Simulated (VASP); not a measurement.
# Bi: relaxation of cell and atoms with LDA

The system is Bi.

```
CELL_PARAMETERS angstrom
3.67000 0.00000 0.00000
-1.83500 3.17831 0.00000
0.00000 0.00000 5.99311
ATOMIC_POSITIONS crystal
Bi 0.33333 0.66667 0.25000
Bi 0.66667 0.33333 0.75000
```

This isn't the form of Bi at room conditions, which is rhombohedral.

- Program: VASP 6.6.1
- Task: relaxation of cell and atoms
- Functional: LDA
- Potentials or basis: VASP PAW LDA potentials, release 64 (Bi_d)
- Cutoff: 600 eV
- k mesh: 14 × 14 × 7
- Occupations: methfessel-paxton, width 0.1 eV
- Spin: no spin polarisation
- Dipole correction: no
- Further INCAR settings: ALGO = Normal; EDIFF = 1e-06; IBRION = 2; EDIFFG = -0.01; NSW = 60; ISIF = 3

```json
{"Relaxed volume": "29.54 Å³/atom", "Relaxed cell": "a = 3.415 Å, b = 3.415 Å, c = 5.849 Å, α = 90.00°, β = 90.00°, γ = 120.00°", "Space group after relaxing (to 0.1 Å)": "P6_3/mmc (No. 194)", "Energy gained by relaxing": "147.4 meV/atom", "Ionic steps": "12", "Pressure after relaxing": "0.0 GPa", "Band gap on the k mesh": "zero (bands 15 and 16 overlap by 7.05 eV)"}
```

Step by step:
| step | energy change (eV) | largest force (eV/Å) | pressure (GPa) | volume (Å³) |
| --- | --- | --- | --- | --- |
| 1 | 0.0000 | 0.0000 | -7.29 | 69.91 |
| 2 | -0.2189 | 0.0000 | 5.27 | 55.02 |
| 3 | -0.2837 | 0.0000 | 0.01 | 59.18 |
| 4 | -0.2836 | 0.0000 | -0.23 | 59.39 |
| 5 | -0.2840 | 0.0000 | -0.21 | 59.37 |
| 6 | -0.2863 | 0.0000 | -0.21 | 59.34 |
| 7 | -0.2928 | 0.0000 | -0.17 | 59.26 |
| 8 | -0.2882 | 0.0000 | 0.15 | 59.05 |
| 9 | -0.2948 | 0.0000 | -0.11 | 59.20 |
| 10 | -0.2948 | 0.0000 | -0.11 | 59.18 |
| 11 | -0.2939 | 0.0000 | 0.57 | 58.58 |
| 12 | -0.2948 | 0.0000 | 0.00 | 59.08 |

Final structure:
```
Bi
1.0
     3.41530    0.00000    0.00000
    -1.70765    2.95774    0.00000
     0.00000    0.00000    5.84906
Bi
2
Direct
  0.33333 0.66667 0.25000
  0.66667 0.33333 0.75000
```

Levels at points of the mesh, in eV from the Fermi level:
```
           k point  band 12  band 13  band 14  band 15  band 16  band 17  band 18  band 19
(0.00, 0.00, 0.00)   -11.25    -5.67     4.04     4.04     4.55     5.53     5.53     7.88
(0.50, 0.00, 0.00)    -9.81    -4.80    -3.49    -2.04     0.18     0.68     3.51     5.23
```

It took 6.2 min on 1 thread of Intel(R) Xeon(R) 6975P-C (Granite Rapids) (shared host), peak memory 0.27 GiB.

Caveat: the volume moved by over 15 % at a fixed basis, so the end points are rough; spin-orbit coupling is left out, which moves the levels of the heavy elements.
